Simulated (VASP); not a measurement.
# Zr2N (P1) in VASP: relaxation of cell and atoms with PBEsol

Aim: the relaxation of cell and atoms of Zr2N with PBEsol.

Everything below comes from runs of VASP 6.6.1. Logs are shortened: lines on timing, memory, paths and dates and some standing lists are left out, and cuts for length are marked.

**1. The cell of the first run**

The typed cell holds 6 atoms: a = 5.413 Å, b = 5.413 Å, c = 3.308 Å, α = 90.00°, β = 90.00°, γ = 90.00°.

**2. Relaxation of cell and atoms, PBEsol**

INCAR reads:

```
PREC = Accurate
ENCUT = 600
EDIFF = 1E-6
ISMEAR = 0
SIGMA = 0.1
LREAL = False
LASPH = True
NELM = 60
ALGO = Normal
ISIF = 3
LWAVE = False
LCHARG = False
GGA = PS
IBRION = 2
NSW = 100
EDIFFG = -0.005
```

KPOINTS reads:

```
regular mesh
0
Gamma
  4 4 6
```

POSCAR reads:

```
Zr2N
1.0
    5.4130027300      0.0000000000      0.0000000000
    0.0000000000      5.4130027300      0.0000000000
    0.0000000000      0.0000000000      3.3077891900
Zr N
4 2
Direct
    0.3259762733      0.3302880135     -0.0138191363
    0.7508676848      0.7159950624      0.0077671073
    0.7360126760      0.2045516556      0.5031921235
    0.1706450476      0.7685083770      0.5176613548
   -0.0028484746      0.0261731792      0.0007240633
    0.4914629825      0.5078844023      0.5302345695
```

Potentials or basis: VASP PAW PBE potentials, release 64 (Zr_sv, N).

Command:

```bash
$ cat potpaw_PBE.64/Zr_sv/POTCAR potpaw_PBE.64/N/POTCAR > POTCAR
$ mpirun -np 1 vasp_std > vasp.out
```

OUTCAR:

```text
PREC = Accurate
   ENCUT = 600
   EDIFF = 1E-6
   ISMEAR = 0
   LREAL = False
   LASPH = True
   NELM = 60
   ISIF = 3
   GGA = PS
   IBRION = 2
   NSW = 100
   EDIFFG = -0.005

 ion  position               nearest neighbor table
   1  0.326  0.330  0.986-   6 2.00   6 2.23   5 2.42   3 2.82   3 2.88   4 2.96   4 3.07   2 3.11
                             4 3.52   4 3.61   3 3.64   3 3.69   2 3.75
   2  0.751  0.716  0.008-   5 2.14   6 2.39   6 2.50   4 2.81   4 2.84   1 3.11   3 3.11   3 3.13
                             3 3.22   3 3.23   4 3.55   4 3.58   1 3.75
   3  0.736  0.205  0.503-   6 2.11   5 2.37   5 2.39   1 2.82   1 2.88   2 3.11   2 3.13   2 3.22
                             2 3.23   4 3.33   1 3.64   1 3.69   4 3.85   4 3.87
   4  0.171  0.769  0.518-   6 2.24   5 2.32   5 2.40   2 2.81   2 2.84   1 2.96   1 3.07   3 3.33
                             1 3.52   2 3.55   2 3.58   1 3.61   3 3.85   3 3.87
   5  0.997  0.026  0.001-   2 2.14   4 2.32   3 2.37   3 2.39   4 2.40   1 2.42
   6  0.491  0.508  0.530-   1 2.00   3 2.11   1 2.23   4 2.24   2 2.39   2 2.50

  LATTYP: Found a simple tetragonal cell.
 ALAT       =     5.4130027300
 C/A-ratio  =     0.6110821211

  Lattice vectors:

 A1 = (   5.4130027300,   0.0000000000,   0.0000000000)
 A2 = (   0.0000000000,   5.4130027300,   0.0000000000)
 A3 = (   0.0000000000,   0.0000000000,   3.3077891900)

Analysis of symmetry for initial positions (statically):
=====================================================================
 Subroutine PRICEL returns:
 Original cell was already a primitive cell.

 Routine SETGRP: Setting up the symmetry group for a
 simple tetragonal supercell.

 Subroutine GETGRP returns: Found  1 space group operations
 (whereof  1 operations were pure point group operations)
 out of a pool of 16 trial point group operations.

The static configuration has the point symmetry C_1 .

Analysis of symmetry for dynamics (positions and initial velocities):
=====================================================================
 Subroutine PRICEL returns:
 Original cell was already a primitive cell.

 Routine SETGRP: Setting up the symmetry group for a
 simple tetragonal supercell.

 Subroutine GETGRP returns: Found  1 space group operations
 (whereof  1 operations were pure point group operations)
 out of a pool of 16 trial point group operations.

The dynamic configuration has the point symmetry C_1 .

 Subroutine INISYM returns: Found  1 space group operations
 (whereof  1 operations are pure point group operations),
 and found     1 'primitive' translations

----------------------------------------------------------------------------------------

                                     Primitive cell

  volume of cell :      96.9202

  direct lattice vectors                    reciprocal lattice vectors
     5.413002730  0.000000000  0.000000000     0.184740347  0.000000000  0.000000000
     0.000000000  5.413002730  0.000000000     0.000000000  0.184740347  0.000000000
     0.000000000  0.000000000  3.307789190     0.000000000  0.000000000  0.302316727

  length of vectors
     5.413002730  5.413002730  3.307789190     0.184740347  0.184740347  0.302316727

  position of ions in fractional coordinates (direct lattice)
     0.325976273  0.330288014  0.986180864
     0.750867685  0.715995062  0.007767107
     0.736012676  0.204551656  0.503192123
     0.170645048  0.768508377  0.517661355
     0.997151525  0.026173179  0.000724063
     0.491462983  0.507884402  0.530234570

  ion indices of the primitive-cell ions
   primitive index   ion index
                 1           1
                 2           2
                 3           3
                 4           4
                 5           5
                 6           6

----------------------------------------------------------------------------------------

 KPOINTS: regular mesh

Automatic generation of k-mesh.
 Grid dimensions read from file:
 generate k-points for:    4    4    6

 Generating k-lattice:

  Cartesian coordinates                     Fractional coordinates (reciprocal lattice)
     0.046185087  0.000000000  0.000000000     0.250000000  0.000000000  0.000000000
     0.000000000  0.046185087  0.000000000     0.000000000  0.250000000  0.000000000
     0.000000000  0.000000000  0.050386121     0.000000000  0.000000000  0.166666667

  Length of vectors
     0.046185087  0.046185087  0.050386121

  Shift w.r.t. Gamma in fractional coordinates (k-lattice)
     0.000000000  0.000000000  0.000000000

 Subroutine IBZKPT returns following result:
 ===========================================

 Found     52 irreducible k-points:

 Following reciprocal coordinates:
            Coordinates               Weight
  0.000000  0.000000  0.000000      1.000000
  0.250000  0.000000  0.000000      2.000000
  0.000000  0.250000  0.000000      2.000000
  0.500000  0.000000  0.000000      1.000000
  0.000000  0.500000  0.000000      1.000000
  0.250000  0.250000  0.000000      2.000000
[... 16 lines left out ...]
 -0.250000  0.500000  0.166667      2.000000
  0.500000 -0.250000  0.166667      2.000000
 [... further k-points ...]
   k-points           NKPTS =     52   k-points in BZ     NKDIM =     52   number of bands    NBANDS=     34
   number of dos      NEDOS =    301   number of ions     NIONS =      6
   total plane-waves  NPLWV =  64512
   dimension x,y,z NGX =    48 NGY =   48 NGZ =   28
   dimension x,y,z NGXF=    96 NGYF=   96 NGZF=   56
   ions per type =               4   2
   NGX,Y,Z   is equivalent  to a cutoff of  14.74, 14.74, 14.07 a.u.
   NGXF,Y,Z  is equivalent  to a cutoff of  29.48, 29.48, 28.14 a.u.
 SYSTEM =  unknown system
   PREC   = accura    normal or accurate (medium, high low for compatibility)
   ISTART =      0    job   : 0-new  1-cont  2-samecut
   ICHARG =      2    charge: 1-file 2-atom 10-const
   ISPIN  =      1    spin polarized calculation?
   LNONCOLLINEAR =      F non collinear calculations
   LSORBIT =      F    spin-orbit coupling
   LASPH  =      T    aspherical Exc in radial PAW
   ENCUT  =  600.0 eV  44.10 Ry    6.64 a.u.  10.81 10.81  6.61*2*pi/ulx,y,z
   NELM   =     60;   NELMIN=  2; NELMDL= -5     # of ELM steps
   EDIFF  = 0.1E-05   stopping-criterion for ELM
   LREAL  =      F    real-space projection
   EDIFFG = -.5E-02   stopping-criterion for IOM
   NSW    =    100    number of steps for IOM
   IBRION =      2    ionic relax: 0-MD 1-quasi-New 2-CG
   NFREE  =      1    steps in history (QN), initial steepest desc. (CG)
   ISIF   =      3    stress and relaxation
   ISYM   =      2    0-nonsym 1-usesym 2-fastsym
   POTIM  = 0.5000    time-step for ionic-motion
   TEBEG  =    0.0;   TEEND  =   0.0 temperature during run
   PSTRESS=    0.0 pullay stress
   NELECT =      58.0000    total number of electrons
   NUPDOWN=      -1.0000    fix difference up-down
   EMIN   =  10.00;   EMAX   =-10.00  energy-range for DOS
   EFERMI =   0.00;   METHOD = LEGACY
   ISMEAR =     0;   SIGMA  =   0.10  broadening in eV -4-tet -1-fermi 0-gaus
   EFERMI_NEDOS =   21; number of points for ismear=-14 and -15
   IALGO  =     38    algorithm
   IMIX   =      4    mixing-type and parameters
     AMIX     =   0.40;   BMIX     =  1.00
     AMIX_MAG =   1.60;   BMIX_MAG =  1.00
  volume/ion in A,a.u.               =      16.15       109.01
  Fermi-wavevector in a.u.,A,eV,Ry     =   1.379577  2.607023 25.895066  1.903234
  Thomas-Fermi vector in A             =   2.504534
   LORBIT       =      0    0 simple, 1 ext, 2 COOP (PROOUT), +10 PAW based schemes
   GGA     = PS    functional components
   LHFCALC =     F    Hartree Fock is set to
   AEXX    =    0.0000 exact exchange contribution
   IVDW    =     0    specifies the selected vdW correction
   LEPSILON=     F    determine dielectric tensor
   LRPA    =     F    only Hartree local field effects (RPA)
 conjugate gradient relaxation of ions
 non-spin polarized calculation
 Gauss-broadening in eV      SIGMA  =   0.10
  energy-cutoff  :      600.00
  volume of cell :       96.92
 maximum number of plane-waves:      3265
 NGX is ok and might be reduce to    48
   NGX = 21   NGY = 21   NGZ = 13

--------------------------------------- Ionic step        1  -------------------------------------------

 number of electron      58.0000000 magnetization

 Free energy of the ion-electron system (eV)
  ---------------------------------------------------
  ext. energy  EPLUGINS =         0.00000000
  ---------------------------------------------------
  free energy    TOTEN  =       -59.40325792 eV

  energy without entropy =      -59.37994526  energy(sigma->0) =      -59.39160159

------------------------ aborting loop because EDIFF is reached ----------------------------------------

  FORCE on cell =-STRESS in cart. coord.  units (eV):
  Direction    XX          YY          ZZ          XY          YZ          ZX
  --------------------------------------------------------------------------------------
  -------------------------------------------------------------------------------------
  Total        3.1402980      1.4673696      1.7442229     -0.9957353     -1.2491083     -1.2869518
  in kB       51.9119252     24.2569266     28.8335594    -16.4603913    -20.6488730    -21.2744607
  external PRESSURE =      35.0008037 kB  Pullay stress =       0.0000000 kB
[... 101 lines left out ...]
  FREE ENERGIE OF THE ION-ELECTRON SYSTEM (eV)
  ---------------------------------------------------
  free  energy   TOTEN  =       -61.2654543517 eV

  energy  without entropy=      -61.2519596126  energy(sigma->0) =      -61.25870698

 E-fermi :  10.8409     XC(G=0): -12.3709

 val. band max:       10.8271412375   @ k =  -0.2500   0.5000   0.5000
 cond. band min:      10.8813167037   @ k =   0.5000   0.5000   0.5000
 fundamental gap:      0.0541754662
 Fermi energy:        10.8409187960

 k-point     1 :       0.0000    0.0000    0.0000
  band No.  band energies     occupation
      1     -37.4375      2.00000
      2     -37.2181      2.00000
      3     -37.1989      2.00000
      4     -37.1159      2.00000
      5     -16.8421      2.00000
      6     -15.9296      2.00000
[... 877 lines left out ...]
     33      13.3600      0.00000
     34      13.4654      0.00000

 [... further k-points ...]

[... ionic steps 4 to 54 ...]

--------------------------------------- Ionic step       55  -------------------------------------------

 number of electron      57.9999999 magnetization

------------------------ aborting loop because EDIFF is reached ----------------------------------------
[... 75 lines left out ...]
--------------------------------------- Ionic step       57  -------------------------------------------

 number of electron      57.9999999 magnetization

 Free energy of the ion-electron system (eV)
  ---------------------------------------------------
  ext. energy  EPLUGINS =         0.00000000
  ---------------------------------------------------
  free energy    TOTEN  =       -61.83850667 eV

  energy without entropy =      -61.82415384  energy(sigma->0) =      -61.83133025

 E-fermi :   9.7989     XC(G=0): -11.9586

 val. band max:        9.7965347755   @ k =   0.0000   0.0000   0.1667
 cond. band min:       9.8027563692   @ k =   0.2500  -0.2500   0.1667
 fundamental gap:      0.0062215937
 Fermi energy:         9.7988816087

 k-point     1 :       0.0000    0.0000    0.0000
  band No.  band energies     occupation
      1     -38.6763      2.00000
      2     -38.5210      2.00000
      3     -38.5208      2.00000
      4     -38.4547      2.00000
      5     -17.6937      2.00000
      6     -17.0605      2.00000
[... 877 lines left out ...]
     33      12.2517      0.00000
     34      12.2519      0.00000

 [... further k-points ...]
[... 5 lines left out ...]
  --------------------------------------------------------------------------------------
  -------------------------------------------------------------------------------------
  Total       -0.0015636     -0.0061167     -0.0035679      0.0008681      0.0003000      0.0012672
  in kB       -0.0265288     -0.1037798     -0.0605349      0.0147291      0.0050898      0.0214992
  external PRESSURE =      -0.0636145 kB  Pullay stress =       0.0000000 kB
[... 21 lines left out ...]
  FREE ENERGIE OF THE ION-ELECTRON SYSTEM (eV)
  ---------------------------------------------------
  free  energy   TOTEN  =       -61.8385066651 eV

  energy  without entropy=      -61.8241538432  energy(sigma->0) =      -61.83133025

 reached required accuracy - stopping structural energy minimisation
```

Run time: 37 min. Hardware: 1 thread of Intel Xeon 6975P-C (Granite Rapids), shared host; peak memory 0.36 GiB.

What came out:

```yaml
Free_energy: -61.8385 eV
Relaxed_volume: 15.74 Å³/atom
Relaxed_cell: a = 5.370 Å, b = 5.373 Å, c = 3.273 Å, α = 90.00°, β = 90.00°, γ = 90.00°
Space_group_after_relaxing_to_0.1_Å: P4_2/mnm (No. 136)
Energy_gained_by_relaxing: 405.9 meV/atom
Ionic_steps: 57
Pressure_after_relaxing: 0.0 GPa
Largest_force_after_relaxing: 0.004 eV/Å
Band_gap_on_the_k_mesh: zero (bands 29 and 30 overlap by 2.58 eV)
```

Forces on the atoms (eV/Å):
```
Zr   0.000 -0.002 -0.002
Zr   0.000  0.002  0.003
Zr   0.002  0.001  0.001
Zr  -0.001  0.000 -0.002
N    0.000  0.000 -0.001
N    0.000  0.000  0.001
```

Step by step:
| step | energy change (eV) | largest force (eV/Å) | pressure (GPa) | volume (Å³) |
| --- | --- | --- | --- | --- |
| 1 | 0.0000 | 5.3484 | 3.50 | 96.92 |
| 3 | -1.8622 | 1.2806 | -11.39 | 101.57 |
| 5 | -2.2689 | 1.2717 | 1.05 | 94.22 |
| 7 | -2.4198 | 0.3143 | 0.41 | 94.27 |
| 9 | -2.4309 | 0.0850 | -0.68 | 94.76 |
| 11 | -2.4324 | 0.0729 | 0.16 | 94.34 |
| 13 | -2.4330 | 0.0426 | 0.00 | 94.41 |
| 15 | -2.4335 | 0.0396 | -0.07 | 94.45 |
| 17 | -2.4339 | 0.0341 | 0.13 | 94.35 |
| 19 | -2.4341 | 0.0294 | 0.45 | 94.21 |
| 21 | -2.4345 | 0.0308 | 0.36 | 94.25 |
| 23 | -2.4349 | 0.0306 | 0.15 | 94.37 |
| 25 | -2.4351 | 0.0195 | -0.16 | 94.50 |
| 27 | -2.4351 | 0.0133 | 0.01 | 94.42 |
| 29 | -2.4351 | 0.0133 | -0.02 | 94.45 |
| 31 | -2.4351 | 0.0132 | 0.00 | 94.43 |
| 33 | -2.4352 | 0.0071 | 0.02 | 94.42 |
| 35 | -2.4352 | 0.0065 | 0.01 | 94.43 |
| 37 | -2.4352 | 0.0086 | -0.06 | 94.45 |
| 39 | -2.4352 | 0.0079 | -0.04 | 94.44 |
| 41 | -2.4352 | 0.0150 | -0.01 | 94.43 |
| 43 | -2.4352 | 0.0087 | 0.04 | 94.40 |
| 45 | -2.4352 | 0.0089 | 0.10 | 94.39 |
| 47 | -2.4352 | 0.0082 | 0.06 | 94.40 |
| 49 | -2.4352 | 0.0148 | -0.09 | 94.49 |
| 51 | -2.4352 | 0.0094 | -0.04 | 94.44 |
| 53 | -2.4352 | 0.0088 | -0.04 | 94.44 |
| 55 | -2.4352 | 0.0087 | -0.01 | 94.43 |
| 57 | -2.4352 | 0.0035 | -0.01 | 94.43 |

Final structure:
```xyz
6
Lattice="5.3704 0.0000 0.0001 -0.0001 5.3731 0.0002 -0.0002 -0.0002 3.2726" Properties=species:S:1:pos:R:3 pbc="T T T"
Zr    1.5615    1.6381    0.0252
Zr    3.7589    3.8306    0.0250
Zr    4.2466    1.1440    1.6613
Zr    1.0736    4.3246    1.6616
N     5.3454    0.0478    0.0252
N     2.6601    2.7343    1.6613
```

Caveat: the PAW data sets were made with another functional, which shifts forces and pressure a little.
